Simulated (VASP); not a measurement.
Runs of VASP 6.6.1 on Tl. The structure is that of space group P6_3/mmc (No. 194), or close to it. The cells are those of the table. 

```csv
task,cell,cutoff (eV),gap on the mesh (eV),pressure (GPa)
relaxation of cell and atoms,"relaxed to 8 GPa from a = 3.284, b = 3.284, c = 10.786 Å, angles 90.0, 90.0, 120.0°, 4 atoms",600,none,8.0
relaxation of cell and atoms,"relaxed to 30 GPa from a = 3.110, b = 3.110, c = 10.208 Å, angles 90.0, 90.0, 120.0°, 4 atoms",600,none,30.0
single point,"a = 3.611, b = 3.611, c = 11.835 Å, angles 90.0, 90.0, 120.0°, 4 atoms",520,none,(a)
single point,"a = 3.280, b = 3.280, c = 10.767 Å, angles 90.0, 90.0, 120.0°, 4 atoms",520,none,7.9
```

Alike in all rows: level PBE+D3(BJ); potentials or basis VASP PAW PBE potentials, release 64 (Tl_d); no spin polarisation; k mesh 15 × 15 × 4; smearing gaussian 0.1 eV.

Fill in the values left out.

(a) -3.1.

Caveats: spin-orbit coupling is left out, which moves the levels of the heavy elements; the cell is relaxed towards a set pressure, so the run minimises the enthalpy, not the energy (at least some runs); the cell stands under tension (at least some runs); the cell stands under pressure (at least some runs).

A k mesh can miss the band edges, and the runs leave out spin-orbit coupling on Tl.

A gap of «none» marks levels without a gap at the run's occupations.

Wall times with 4 atoms in the input: PBE+D3(BJ) single point (2 runs), 2.8 to 3.7 min each; PBE+D3(BJ) cell relaxation (2 runs), 12 to 20 min each. They ran on one MPI rank of Intel Xeon 6975P-C (Granite Rapids) or Intel Xeon Platinum 8488C (Sapphire Rapids). Launch command: `mpirun -np 1 vasp_std > vasp.out`. The times give a sense of scale, and aren't a controlled comparison. The hosts were shared, so the times are rough.
